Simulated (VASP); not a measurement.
# BaTiO3 in VASP: single point with PBE+U

Aim: the single point of BaTiO3 with PBE+U.

All numbers are computed with VASP 6.6.1; they aren't measurements. Logs are shortened: lines on timing, memory, paths and dates and some standing lists are left out, and cuts for length are marked.

### 1 The cell of the first run

The typed cell holds 10 atoms: a = 4.025 Å, b = 8.050 Å, c = 4.083 Å, α = 90.00°, β = 90.00°, γ = 90.00°.

### 2 Single point, PBE+U

INCAR reads:

```
SYSTEM = BaTiO3
PREC = Accurate ; ENCUT = 520
EDIFF = 1E-6 ; ISMEAR = -1
SIGMA = 0.1 ; LREAL = .FALSE.
LASPH = .TRUE. ; NELM = 150
ALGO = Normal ; ISIF = 2
LWAVE = .FALSE. ; LCHARG = .FALSE.
LMAXMIX = 4 ; LDAU = .TRUE.
LDAUTYPE = 1 ; LDAUL = -1 2 -1
LDAUU = 0 6.63 0 ; LDAUJ = 0 0.88 0
LDAUPRINT = 1 ; GGA = PE
NBANDS = 51
```

KPOINTS reads:

```
regular mesh
0
G
  6 4 6
  0 0 0
```

POSCAR reads:

```
BaTiO3
1.0
    4.0251102780      0.0000000000      0.0000000000
    0.0000000000      8.0503361929      0.0000000000
    0.0000000000      0.0000000000      4.0830759766
Ba Ti O
2 2 6
Direct
    0.0000000000      0.0000000000      0.0040613390
    0.0000000000      0.5000000000      0.0040613390
    0.5000000000      0.2500000000      0.5149961458
    0.5000000000      0.7500000000      0.5149961458
    0.5000000000      0.2500000000      0.9795191090
    0.5000000000      0.7500000000      0.9795191090
    0.5000000000      0.0000000000      0.4892494695
    0.5000000000      0.5000000000      0.4892494695
    0.0000000000      0.2500000000      0.4891739366
    0.0000000000      0.7500000000      0.4891739366
```

Potentials or basis: VASP PAW PBE potentials, release 64 (Ba_sv, Ti_sv, O).

On the command line:

```console
cat potpaw_PBE.64/Ba_sv/POTCAR potpaw_PBE.64/Ti_sv/POTCAR potpaw_PBE.64/O/POTCAR > POTCAR
mpirun -np 1 vasp_std > vasp.out
```

OUTCAR:

```text
SYSTEM = BaTiO3
   PREC = Accurate
   ENCUT = 520
   EDIFF = 1E-6
   ISMEAR = -1
   LREAL = .FALSE.
   LASPH = .TRUE.
   NELM = 150
   ISIF = 2
   GGA = PE

 ion  position               nearest neighbor table
   1  0.000  0.000  0.004-   9 2.82  10 2.82   7 2.82   7 2.82   5 2.85   5 2.85   6 2.85   6 2.85
                             7 2.91   7 2.91   9 2.91  10 2.91   3 3.48   4 3.48   3 3.48   4 3.48
   2  0.000  0.500  0.004-   9 2.82  10 2.82   8 2.82   8 2.82   5 2.85   5 2.85   6 2.85   6 2.85
                             8 2.91   8 2.91   9 2.91  10 2.91   3 3.48   4 3.48   3 3.48   4 3.48
   3  0.500  0.250  0.515-   5 1.90   9 2.02   9 2.02   7 2.02   8 2.02   5 2.19   1 3.48   1 3.48
                             2 3.48   2 3.48   1 3.53   2 3.53   1 3.53   2 3.53
   4  0.500  0.750  0.515-   6 1.90  10 2.02  10 2.02   7 2.02   8 2.02   6 2.19   1 3.48   1 3.48
                             2 3.48   2 3.48   1 3.53   2 3.53   1 3.53   2 3.53
   5  0.500  0.250  0.980-   3 1.90   3 2.19   2 2.85   1 2.85   1 2.85   2 2.85
   6  0.500  0.750  0.980-   4 1.90   4 2.19   2 2.85   1 2.85   1 2.85   2 2.85
   7  0.500  0.000  0.489-   3 2.02   4 2.02   1 2.82   1 2.82   1 2.91   1 2.91
   8  0.500  0.500  0.489-   3 2.02   4 2.02   2 2.82   2 2.82   2 2.91   2 2.91
   9  0.000  0.250  0.489-   3 2.02   3 2.02   1 2.82   2 2.82   1 2.91   2 2.91
  10  0.000  0.750  0.489-   4 2.02   4 2.02   1 2.82   2 2.82   1 2.91   2 2.91
[... 8 lines left out ...]
 A1 = (  -4.0251102780,   0.0000000000,   0.0000000000)
 A2 = (   0.0000000000,   0.0000000000,   4.0830759766)
 A3 = (   0.0000000000,   8.0503361929,   0.0000000000)

Analysis of symmetry for initial positions (statically):
=====================================================================
 Subroutine PRICEL returns following result:

  LATTYP: Found a simple orthorhombic cell.
 ALAT       =     4.0251102780
 B/A-ratio  =     1.0000143644
 C/A-ratio  =     1.0144010212

  Lattice vectors:

 A1 = (   4.0251102780,   0.0000000000,   0.0000000000)
 A2 = (   0.0000000000,   4.0251680964,   0.0000000000)
 A3 = (   0.0000000000,   0.0000000000,   4.0830759766)

   2 primitive cells build up your supercell.

 Routine SETGRP: Setting up the symmetry group for a
 simple orthorhombic supercell.

 Subroutine GETGRP returns: Found  4 space group operations
 (whereof  4 operations were pure point group operations)
 out of a pool of  8 trial point group operations.

The static configuration has the point symmetry C_2v.

Analysis of symmetry for dynamics (positions and initial velocities):
=====================================================================
 Subroutine PRICEL returns following result:

  LATTYP: Found a simple orthorhombic cell.
 ALAT       =     4.0251102780
 B/A-ratio  =     1.0000143644
 C/A-ratio  =     1.0144010212

  Lattice vectors:

 A1 = (   4.0251102780,   0.0000000000,   0.0000000000)
 A2 = (   0.0000000000,   4.0251680964,   0.0000000000)
 A3 = (   0.0000000000,   0.0000000000,   4.0830759766)

   2 primitive cells build up your supercell.

 Routine SETGRP: Setting up the symmetry group for a
 simple orthorhombic supercell.

 Subroutine GETGRP returns: Found  4 space group operations
 (whereof  4 operations were pure point group operations)
 out of a pool of  8 trial point group operations.

The dynamic configuration has the point symmetry C_2v.

 Subroutine INISYM returns: Found  4 space group operations
 (whereof  4 operations are pure point group operations),
 and found     2 'primitive' translations

----------------------------------------------------------------------------------------

                                     Primitive cell

  volume of cell :      66.1530

  direct lattice vectors                    reciprocal lattice vectors
     4.025110278  0.000000000  0.000000000     0.248440398  0.000000000  0.000000000
     0.000000000  4.025168096  0.000000000     0.000000000  0.248436829  0.000000000
     0.000000000  0.000000000  4.083075977     0.000000000  0.000000000  0.244913395

  length of vectors
     4.025110278  4.025168096  4.083075977     0.248440398  0.248436829  0.244913395

[... 103 lines left out ...]
   IALGO  =     38    algorithm
   IMIX   =      4    mixing-type and parameters
     AMIX     =   0.40;   BMIX     =  1.00
     AMIX_MAG =   1.60;   BMIX_MAG =  1.00
  volume/ion in A,a.u.               =      13.23        89.28
  Fermi-wavevector in a.u.,A,eV,Ry     =   1.384347  2.616037 26.074444  1.916418
  Thomas-Fermi vector in A             =   2.508860
   LORBIT       =      0    0 simple, 1 ext, 2 COOP (PROOUT), +10 PAW based schemes
 LDA+U is selected, type is set to LDAUTYPE =  1
   angular momentum for each species LDAUL =    -1    2   -1
   U (eV)           for each species LDAUU =   0.0  6.6  0.0
   J (eV)           for each species LDAUJ =   0.0  0.9  0.0
   GGA     = PE    functional components
   LHFCALC =     F    Hartree Fock is set to
   AEXX    =    0.0000 exact exchange contribution
   IVDW    =     0    specifies the selected vdW correction
   LEPSILON=     F    determine dielectric tensor
   LRPA    =     F    only Hartree local field effects (RPA)
 non-spin polarized calculation
  energy-cutoff  :      520.00
  volume of cell :      132.31
 maximum number of plane-waves:      3589
 NGX is ok and might be reduce to    30

atom =   3  type =  2  l = 2

 onsite density matrix

spin component  1

  0.0937  0.0000 -0.0000  0.0000  0.0000
  0.0000  0.0993 -0.0000  0.0000  0.0000
 -0.0000 -0.0000  0.2345 -0.0000  0.0000
  0.0000  0.0000 -0.0000  0.0993 -0.0000
  0.0000  0.0000  0.0000 -0.0000  0.2278

spin component  2

  0.0937  0.0000 -0.0000  0.0000  0.0000
  0.0000  0.0993 -0.0000  0.0000  0.0000
 -0.0000 -0.0000  0.2345 -0.0000  0.0000
  0.0000  0.0000 -0.0000  0.0993 -0.0000
  0.0000  0.0000  0.0000 -0.0000  0.2278

 occupancies and eigenvectors

  o =  0.0937  v =  1.0000  0.0000  0.0000  0.0000  0.0000  0.0000  0.0000  0.0000  0.0000  0.0000      0.0000  0.0000  0.0000  0.0000  0.0000  0.0000  0.0000  0.0000  0.0000  0.0000
  o =  0.0937  v =  0.0000  0.0000  0.0000  0.0000  0.0000  1.0000  0.0000  0.0000  0.0000  0.0000      0.0000  0.0000  0.0000  0.0000  0.0000  0.0000  0.0000  0.0000  0.0000  0.0000
  o =  0.0993  v =  0.0000  1.0000 -0.0000 -0.0000  0.0000  0.0000  0.0000  0.0000  0.0000  0.0000      0.0000  0.0000  0.0000  0.0000  0.0000  0.0000  0.0000  0.0000  0.0000  0.0000
  o =  0.0993  v =  0.0000  0.0000  0.0000  0.0000  0.0000  0.0000  1.0000 -0.0000 -0.0000  0.0000      0.0000  0.0000  0.0000  0.0000  0.0000  0.0000  0.0000  0.0000  0.0000  0.0000
  o =  0.0993  v =  0.0000  0.0000 -0.0000  1.0000  0.0000  0.0000  0.0000  0.0000  0.0000  0.0000      0.0000  0.0000  0.0000  0.0000  0.0000  0.0000  0.0000  0.0000  0.0000  0.0000
  o =  0.0993  v =  0.0000  0.0000  0.0000  0.0000  0.0000  0.0000  0.0000 -0.0000  1.0000  0.0000      0.0000  0.0000  0.0000  0.0000  0.0000  0.0000  0.0000  0.0000  0.0000  0.0000
  o =  0.2278  v =  0.0000  0.0000  0.0000  0.0000  0.0000  0.0000 -0.0000 -0.0021 -0.0000  1.0000      0.0000  0.0000  0.0000  0.0000  0.0000  0.0000  0.0000  0.0000  0.0000  0.0000
  o =  0.2278  v =  0.0000 -0.0000 -0.0021 -0.0000  1.0000  0.0000  0.0000  0.0000  0.0000  0.0000      0.0000  0.0000  0.0000  0.0000  0.0000  0.0000  0.0000  0.0000  0.0000  0.0000
  o =  0.2345  v =  0.0000  0.0000  0.0000  0.0000  0.0000  0.0000  0.0000  1.0000  0.0000  0.0021      0.0000  0.0000  0.0000  0.0000  0.0000  0.0000  0.0000  0.0000  0.0000  0.0000
  o =  0.2345  v =  0.0000  0.0000  1.0000  0.0000  0.0021  0.0000  0.0000  0.0000  0.0000  0.0000      0.0000  0.0000  0.0000  0.0000  0.0000  0.0000  0.0000  0.0000  0.0000  0.0000

atom =   4  type =  2  l = 2

 onsite density matrix

spin component  1

  0.0937  0.0000 -0.0000  0.0000  0.0000
  0.0000  0.0993 -0.0000  0.0000  0.0000
 -0.0000 -0.0000  0.2345 -0.0000  0.0000
  0.0000  0.0000 -0.0000  0.0993 -0.0000
  0.0000  0.0000  0.0000 -0.0000  0.2278

spin component  2

  0.0937  0.0000 -0.0000  0.0000  0.0000
  0.0000  0.0993 -0.0000  0.0000  0.0000
 -0.0000 -0.0000  0.2345 -0.0000  0.0000
  0.0000  0.0000 -0.0000  0.0993 -0.0000
  0.0000  0.0000  0.0000 -0.0000  0.2278

 occupancies and eigenvectors

  o =  0.0937  v =  1.0000  0.0000  0.0000  0.0000  0.0000  0.0000  0.0000  0.0000  0.0000  0.0000      0.0000  0.0000  0.0000  0.0000  0.0000  0.0000  0.0000  0.0000  0.0000  0.0000
  o =  0.0937  v =  0.0000  0.0000  0.0000  0.0000  0.0000  1.0000  0.0000  0.0000  0.0000  0.0000      0.0000  0.0000  0.0000  0.0000  0.0000  0.0000  0.0000  0.0000  0.0000  0.0000
  o =  0.0993  v =  0.0000  1.0000 -0.0000 -0.0000 -0.0000  0.0000  0.0000  0.0000  0.0000  0.0000      0.0000  0.0000  0.0000  0.0000  0.0000  0.0000  0.0000  0.0000  0.0000  0.0000
  o =  0.0993  v =  0.0000  0.0000  0.0000  0.0000  0.0000  0.0000  1.0000 -0.0000 -0.0000 -0.0000      0.0000  0.0000  0.0000  0.0000  0.0000  0.0000  0.0000  0.0000  0.0000  0.0000
  o =  0.0993  v =  0.0000  0.0000  0.0000  1.0000 -0.0000  0.0000  0.0000  0.0000  0.0000  0.0000      0.0000  0.0000  0.0000  0.0000  0.0000  0.0000  0.0000  0.0000  0.0000  0.0000
  o =  0.0993  v =  0.0000  0.0000  0.0000  0.0000  0.0000  0.0000  0.0000  0.0000  1.0000 -0.0000      0.0000  0.0000  0.0000  0.0000  0.0000  0.0000  0.0000  0.0000  0.0000  0.0000
  o =  0.2278  v =  0.0000  0.0000  0.0000  0.0000  0.0000  0.0000  0.0000 -0.0021 -0.0000  1.0000      0.0000  0.0000  0.0000  0.0000  0.0000  0.0000  0.0000  0.0000  0.0000  0.0000
  o =  0.2278  v =  0.0000  0.0000 -0.0021 -0.0000  1.0000  0.0000  0.0000  0.0000  0.0000  0.0000      0.0000  0.0000  0.0000  0.0000  0.0000  0.0000  0.0000  0.0000  0.0000  0.0000
  o =  0.2345  v =  0.0000  0.0000  0.0000  0.0000  0.0000  0.0000  0.0000  1.0000 -0.0000  0.0021      0.0000  0.0000  0.0000  0.0000  0.0000  0.0000  0.0000  0.0000  0.0000  0.0000
  o =  0.2345  v =  0.0000  0.0000  1.0000 -0.0000  0.0021  0.0000  0.0000  0.0000  0.0000  0.0000      0.0000  0.0000  0.0000  0.0000  0.0000  0.0000  0.0000  0.0000  0.0000  0.0000

 number of electron      79.9999965 magnetization

 Free energy of the ion-electron system (eV)
  ---------------------------------------------------
  ext. energy  EPLUGINS =         0.00000000
  ---------------------------------------------------
  free energy    TOTEN  =       -72.45145336 eV

  energy without entropy =      -72.45145136  energy(sigma->0) =      -72.45145236

 E-fermi :   5.1051     XC(G=0): -11.1006

 val. band max:        3.8517101400   @ k =   0.5000   0.0000   0.5000
 cond. band min:       6.2717236387   @ k =   0.0000   0.0000   0.0000
 fundamental gap:      2.4200134987
 Fermi energy:         5.1050902395

 k-point     1 :       0.0000    0.0000    0.0000
  band No.  band energies     occupation
      1     -54.4544      2.00000
      2     -54.4536      2.00000
      3     -30.6183      2.00000
      4     -30.6173      2.00000
      5     -30.6158      2.00000
      6     -30.5804      2.00000
[... 1285 lines left out ...]
     50      10.3213      0.00000
     51      11.6070      0.00000

 [... further k-points ...]

------------------------ aborting loop because EDIFF is reached ----------------------------------------

  FORCE on cell =-STRESS in cart. coord.  units (eV):
  Direction    XX          YY          ZZ          XY          YZ          ZX
  --------------------------------------------------------------------------------------
  -------------------------------------------------------------------------------------
  Total        3.2935069      3.2928768      3.6580084      0.0000000      0.0000000      0.0000000
  in kB       39.8831904     39.8755604     44.2971741      0.0000000      0.0000000      0.0000000
  external PRESSURE =      41.3519750 kB  Pullay stress =       0.0000000 kB

 VOLUME and BASIS-vectors are now :
 -----------------------------------------------------------------------------
  energy-cutoff  :      520.00
  volume of cell :      132.31
      direct lattice vectors                 reciprocal lattice vectors
     4.025110278  0.000000000  0.000000000     0.248440398  0.000000000  0.000000000
     0.000000000  8.050336193  0.000000000     0.000000000  0.124218415  0.000000000
     0.000000000  0.000000000  4.083075977     0.000000000  0.000000000  0.244913395

 POSITION                                       TOTAL-FORCE (eV/Angst)
 -----------------------------------------------------------------------------------
      0.00000      0.00000      0.01658         0.000000     -0.000000     -0.028660
      0.00000      4.02517      0.01658         0.000000     -0.000000     -0.028660
      2.01256      2.01258      2.10277         0.000000      0.000000     -0.575771
      2.01256      6.03775      2.10277        -0.000000      0.000000     -0.575771
      2.01256      2.01258      3.99945        -0.000000     -0.000000      0.591276
      2.01256      6.03775      3.99945        -0.000000     -0.000000      0.591276
      2.01256      0.00000      1.99764        -0.000000     -0.000000      0.006320
      2.01256      4.02517      1.99764        -0.000000     -0.000000      0.006320
      0.00000      2.01258      1.99733         0.000000     -0.000000      0.006834
      0.00000      6.03775      1.99733         0.000000     -0.000000      0.006834
 -----------------------------------------------------------------------------------
    total drift:                                0.000000      0.000000      0.000286

  FREE ENERGIE OF THE ION-ELECTRON SYSTEM (eV)
  ---------------------------------------------------
  free  energy   TOTEN  =       -72.4514533566 eV

  energy  without entropy=      -72.4514513603  energy(sigma->0) =      -72.45145236
```

Run time: 12 min. Hardware: 1 thread of Intel Xeon (Emerald Rapids), shared host; peak memory 0.4 GiB.

Results:

```yaml
Free_energy: -72.4515 eV
Pressure: 4.1 GPa
Largest_force: 0.591 eV/Å
Band_gap_on_the_k_mesh: 2.42 eV
```

Forces in eV/Å, atoms in the order of the input:
```
Ba   0.000  0.000 -0.029
Ba   0.000  0.000 -0.029
Ti   0.000  0.000 -0.576
Ti   0.000  0.000 -0.576
O    0.000  0.000  0.591
O    0.000  0.000  0.591
O    0.000  0.000  0.006
O    0.000  0.000  0.006
O    0.000  0.000  0.007
O    0.000  0.000  0.007
```

Eigenvalues of the final occupation matrices:
```
    site  spin  trace               eigenvalues
site 3 d     1   0.75  0.09 0.10 0.10 0.23 0.23
site 3 d     2   0.75  0.09 0.10 0.10 0.23 0.23
site 4 d     1   0.75  0.09 0.10 0.10 0.23 0.23
site 4 d     2   0.75  0.09 0.10 0.10 0.23 0.23
```

Caveat: the cell stands under pressure; spin-orbit coupling is left out, which moves the levels of the heavy elements. A k mesh can miss the band edges.
